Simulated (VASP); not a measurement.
# PbS2 (Fm-3m) in VASP: a series of runs, part 2 of 2

VASP 6.6.1. Earlier steps stand in the parts before.

### Step 4. Single point, r2SCAN

Input file POSCAR:

```
PbS2
1.0
    0.0000000000      3.3652050277      3.3652050277
    3.3652050277      0.0000000000      3.3652050277
    3.3652050277      3.3652050277      0.0000000000
Pb S
1 2
Direct
    0.0000000000      0.0000000000      0.0000000000
    0.2500000000      0.2500000000      0.2500000000
    0.7500000000      0.7500000000      0.7500000000
```

Input file INCAR.step1:

```
ALGO = Normal ; EDIFF = 1E-5
ENCUT = 550 ; GGA = PE
GGA_COMPAT = False ; ISMEAR = -1
LASPH = True ; LCHARG = False
LREAL = False ; LWAVE = True
NBANDS = 20 ; NELM = 120
PREC = Accurate ; SIGMA = 0.02
```

Input file INCAR.step2:

```
ALGO = Normal ; EDIFF = 1E-6
ENCUT = 550 ; GGA_COMPAT = False
ISIF = 2 ; ISMEAR = -1
ISTART = 1 ; LASPH = True
LCHARG = False ; LMIXTAU = True
LREAL = False ; LWAVE = False
METAGGA = R2SCAN ; NBANDS = 20
NELM = 120 ; PREC = Accurate
SIGMA = 0.02
```

Input file KPOINTS:

```
k-points
0
Gamma
  6 6 6
```

Potentials or basis: VASP PAW PBE potentials, release 64 (Pb_d, S).

On the command line:

```sh
$ cat potpaw_PBE.64/Pb_d/POTCAR potpaw_PBE.64/S/POTCAR > POTCAR
$ cp INCAR.step1 INCAR
$ mpirun -np 1 vasp_std > vasp.out
$ cp INCAR.step2 INCAR
$ mpirun -np 1 vasp_std > vasp.out
```

OUTCAR:

```text
EDIFF = 1E-6
   ENCUT = 550
   ISIF = 2
   ISMEAR = -1
   ISTART = 1
   LASPH = True
   LREAL = False
   METAGGA = R2SCAN
   NELM = 120
   PREC = Accurate

 ion  position               nearest neighbor table
   1  0.000  0.000  0.000-   3 2.91   3 2.91   3 2.91   2 2.91   3 2.91   2 2.91   2 2.91   2 2.91

   2  0.250  0.250  0.250-   1 2.91   1 2.91   1 2.91   1 2.91
   3  0.750  0.750  0.750-   1 2.91   1 2.91   1 2.91   1 2.91

  LATTYP: Found a face centered cubic cell.
 ALAT       =     6.7304100554

  Lattice vectors:

 A1 = (   0.0000000000,   3.3652050277,   3.3652050277)
 A2 = (   3.3652050277,   0.0000000000,   3.3652050277)
 A3 = (   3.3652050277,   3.3652050277,   0.0000000000)

Analysis of symmetry for initial positions (statically):
=====================================================================
 Subroutine PRICEL returns:
 Original cell was already a primitive cell.

 Routine SETGRP: Setting up the symmetry group for a
 face centered cubic supercell.

 Subroutine GETGRP returns: Found 48 space group operations
 (whereof 48 operations were pure point group operations)
 out of a pool of 48 trial point group operations.

The static configuration has the point symmetry O_h .

Analysis of symmetry for dynamics (positions and initial velocities):
=====================================================================
 Subroutine PRICEL returns:
 Original cell was already a primitive cell.

 Routine SETGRP: Setting up the symmetry group for a
 face centered cubic supercell.

 Subroutine GETGRP returns: Found 48 space group operations
 (whereof 48 operations were pure point group operations)
 out of a pool of 48 trial point group operations.

The dynamic configuration has the point symmetry O_h .

 Subroutine INISYM returns: Found 48 space group operations
 (whereof 48 operations are pure point group operations),
 and found     1 'primitive' translations

----------------------------------------------------------------------------------------

                                     Primitive cell

  volume of cell :      76.2192

  direct lattice vectors                    reciprocal lattice vectors
     0.000000000  3.365205028  3.365205028    -0.148579357  0.148579357  0.148579357
     3.365205028  0.000000000  3.365205028     0.148579357 -0.148579357  0.148579357
     3.365205028  3.365205028  0.000000000     0.148579357  0.148579357 -0.148579357

  length of vectors
     4.759118590  4.759118590  4.759118590     0.257346996  0.257346996  0.257346996

  position of ions in fractional coordinates (direct lattice)
     0.000000000  0.000000000  0.000000000
     0.250000000  0.250000000  0.250000000
     0.750000000  0.750000000  0.750000000

  ion indices of the primitive-cell ions
   primitive index   ion index
                 1           1
                 2           2
                 3           3

----------------------------------------------------------------------------------------

 KPOINTS: k-points

Automatic generation of k-mesh.
 Grid dimensions read from file:
 generate k-points for:    6    6    6

 Generating k-lattice:

  Cartesian coordinates                     Fractional coordinates (reciprocal lattice)
    -0.024763226  0.024763226  0.024763226     0.166666667  0.000000000  0.000000000
     0.024763226 -0.024763226  0.024763226     0.000000000  0.166666667  0.000000000
     0.024763226  0.024763226 -0.024763226     0.000000000  0.000000000  0.166666667

  Length of vectors
     0.042891166  0.042891166  0.042891166

  Shift w.r.t. Gamma in fractional coordinates (k-lattice)
     0.000000000  0.000000000  0.000000000

 Subroutine IBZKPT returns following result:
 ===========================================

 Found     16 irreducible k-points:

 Following reciprocal coordinates:
            Coordinates               Weight
  0.000000  0.000000  0.000000      1.000000
  0.166667  0.000000  0.000000      8.000000
  0.333333  0.000000  0.000000      8.000000
  0.500000  0.000000  0.000000      4.000000
  0.166667  0.166667  0.000000      6.000000
  0.333333  0.166667  0.000000     24.000000
[... 8 lines left out ...]
 -0.333333  0.333333  0.166667     24.000000
 -0.333333  0.500000  0.166667     12.000000
   k-points           NKPTS =     16   k-points in BZ     NKDIM =     16   number of bands    NBANDS=     20
   number of dos      NEDOS =    301   number of ions     NIONS =      3
   total plane-waves  NPLWV =  46656
   dimension x,y,z NGX =    36 NGY =   36 NGZ =   36
   dimension x,y,z NGXF=    72 NGYF=   72 NGZF=   72
   ions per type =               1   2
   NGX,Y,Z   is equivalent  to a cutoff of  12.58, 12.58, 12.58 a.u.
   NGXF,Y,Z  is equivalent  to a cutoff of  25.15, 25.15, 25.15 a.u.
 SYSTEM =  unknown system
   PREC   = accura    normal or accurate (medium, high low for compatibility)
   ISTART =      1    job   : 0-new  1-cont  2-samecut
   ICHARG =      0    charge: 1-file 2-atom 10-const
   ISPIN  =      1    spin polarized calculation?
   LNONCOLLINEAR =      F non collinear calculations
   LSORBIT =      F    spin-orbit coupling
   LASPH  =      T    aspherical Exc in radial PAW
   ENCUT  =  550.0 eV  40.42 Ry    6.36 a.u.   9.10  9.10  9.10*2*pi/ulx,y,z
   NELM   =    120;   NELMIN=  2; NELMDL=  0     # of ELM steps
   EDIFF  = 0.1E-05   stopping-criterion for ELM
   LREAL  =      F    real-space projection
   EDIFFG = 0.1E-04   stopping-criterion for IOM
   NSW    =      0    number of steps for IOM
   IBRION =     -1    ionic relax: 0-MD 1-quasi-New 2-CG
   NFREE  =      0    steps in history (QN), initial steepest desc. (CG)
   ISIF   =      2    stress and relaxation
   ISYM   =      2    0-nonsym 1-usesym 2-fastsym
   POTIM  = 0.5000    time-step for ionic-motion
   TEBEG  =    0.0;   TEEND  =   0.0 temperature during run
   PSTRESS=    0.0 pullay stress
   NELECT =      26.0000    total number of electrons
   NUPDOWN=      -1.0000    fix difference up-down
   EMIN   =  10.00;   EMAX   =-10.00  energy-range for DOS
   EFERMI =   0.00;   METHOD = LEGACY
   ISMEAR =    -1;   SIGMA  =   0.02  broadening in eV -4-tet -1-fermi 0-gaus
   EFERMI_NEDOS =   21; number of points for ismear=-14 and -15
   IALGO  =     38    algorithm
   IMIX   =      4    mixing-type and parameters
     AMIX     =   0.40;   BMIX     =  1.00
     AMIX_MAG =   1.60;   BMIX_MAG =  1.00
  volume/ion in A,a.u.               =      25.41       171.45
  Fermi-wavevector in a.u.,A,eV,Ry     =   1.143873  2.161606 17.802476  1.308445
  Thomas-Fermi vector in A             =   2.280567
   LORBIT       =      0    0 simple, 1 ext, 2 COOP (PROOUT), +10 PAW based schemes
   METAGGA = R2SCAN    functional components
   LHFCALC =     F    Hartree Fock is set to
   AEXX    =    0.0000 exact exchange contribution
   IVDW    =     0    specifies the selected vdW correction
   LEPSILON=     F    determine dielectric tensor
   LRPA    =     F    only Hartree local field effects (RPA)
 non-spin polarized calculation
  energy-cutoff  :      550.00
  volume of cell :       76.22
 maximum number of plane-waves:      2252
   NGX = 19   NGY = 19   NGZ = 19

 number of electron      26.0000002 magnetization

 Free energy of the ion-electron system (eV)
  ---------------------------------------------------
  ext. energy  EPLUGINS =         0.00000000
  ---------------------------------------------------
  free energy    TOTEN  =       -71.48079341 eV

  energy without entropy =      -71.47464940  energy(sigma->0) =      -71.47772140

 E-fermi :   3.9062     XC(G=0):  -9.9282

 val. band max:        3.8727474093   @ k =  -0.3333   0.3333   0.1667
 cond. band min:       3.9514403968   @ k =   0.5000   0.3333   0.1667
 fundamental gap:      0.0786929875
 Fermi energy:         3.9062106103

 k-point     1 :       0.0000    0.0000    0.0000
  band No.  band energies     occupation
      1     -12.7956      2.00000
      2     -12.7956      2.00000
      3     -12.7956      2.00000
      4     -12.7360      2.00000
      5     -12.7360      2.00000
      6      -9.9873      2.00000
[... 12 lines left out ...]
     19      11.5714      0.00000
     20      11.7066      0.00000
[... 323 lines left out ...]
 k-point    16 :      -0.3333    0.5000    0.1667
  band No.  band energies     occupation
      1     -12.8615      2.00000
      2     -12.7975      2.00000
      3     -12.7625      2.00000
      4     -12.7425      2.00000
      5     -12.7298      2.00000
      6      -8.4227      2.00000
[... 12 lines left out ...]
     19      13.5839      0.00000
     20      14.0102      0.00000

------------------------ aborting loop because EDIFF is reached ----------------------------------------

  FORCE on cell =-STRESS in cart. coord.  units (eV):
  Direction    XX          YY          ZZ          XY          YZ          ZX
  --------------------------------------------------------------------------------------
  -------------------------------------------------------------------------------------
  Total        0.0252584      0.0252584      0.0252584      0.0000000      0.0000000     -0.0000000
  in kB        0.5309468      0.5309468      0.5309468      0.0000000      0.0000000     -0.0000000
  external PRESSURE =       0.5309468 kB  Pullay stress =       0.0000000 kB

 VOLUME and BASIS-vectors are now :
 -----------------------------------------------------------------------------
  energy-cutoff  :      550.00
  volume of cell :       76.22
      direct lattice vectors                 reciprocal lattice vectors
     0.000000000  3.365205028  3.365205028    -0.148579357  0.148579357  0.148579357
     3.365205028  0.000000000  3.365205028     0.148579357 -0.148579357  0.148579357
     3.365205028  3.365205028  0.000000000     0.148579357  0.148579357 -0.148579357

 POSITION                                       TOTAL-FORCE (eV/Angst)
 -----------------------------------------------------------------------------------
      0.00000      0.00000      0.00000         0.000000     -0.000000      0.000000
      1.68260      1.68260      1.68260        -0.000000      0.000000     -0.000000
      5.04781      5.04781      5.04781         0.000000      0.000000      0.000000
 -----------------------------------------------------------------------------------
    total drift:                               -0.000000      0.000000      0.000000

  FREE ENERGIE OF THE ION-ELECTRON SYSTEM (eV)
  ---------------------------------------------------
  free  energy   TOTEN  =       -71.4807934112 eV

  energy  without entropy=      -71.4746493984  energy(sigma->0) =      -71.47772140
```

Wall time 43 s (1 thread of Intel Xeon 6975P-C (Granite Rapids), shared host); peak memory 0.22 GiB.

Results:

* Free energy: -71.4808 eV
* Pressure: 0.1 GPa
* Band gap on the k mesh: zero (bands 13 and 14 overlap by 1.32 eV)

Levels at points of the mesh, in eV from the Fermi level:
```
           k point  band 9  band 10  band 11  band 12  band 13  band 14  band 15  band 16  band 17  band 18
(0.00, 0.00, 0.00)   -2.28    -2.28    -2.28    -1.07    -1.07    -1.07     3.09     3.09     3.09     7.67
(0.50, 0.00, 0.00)   -2.66    -2.66    -2.50    -1.58    -1.58     0.83     5.28     5.28     6.51     8.07
(0.50, 0.50, 0.00)   -4.05    -4.05    -0.97     0.20     0.20     0.46     4.14     6.78     6.78     7.28
```

Caveat: the PAW data sets were made with another functional, which shifts forces and pressure a little; spin-orbit coupling is left out, which moves the levels of the heavy elements.
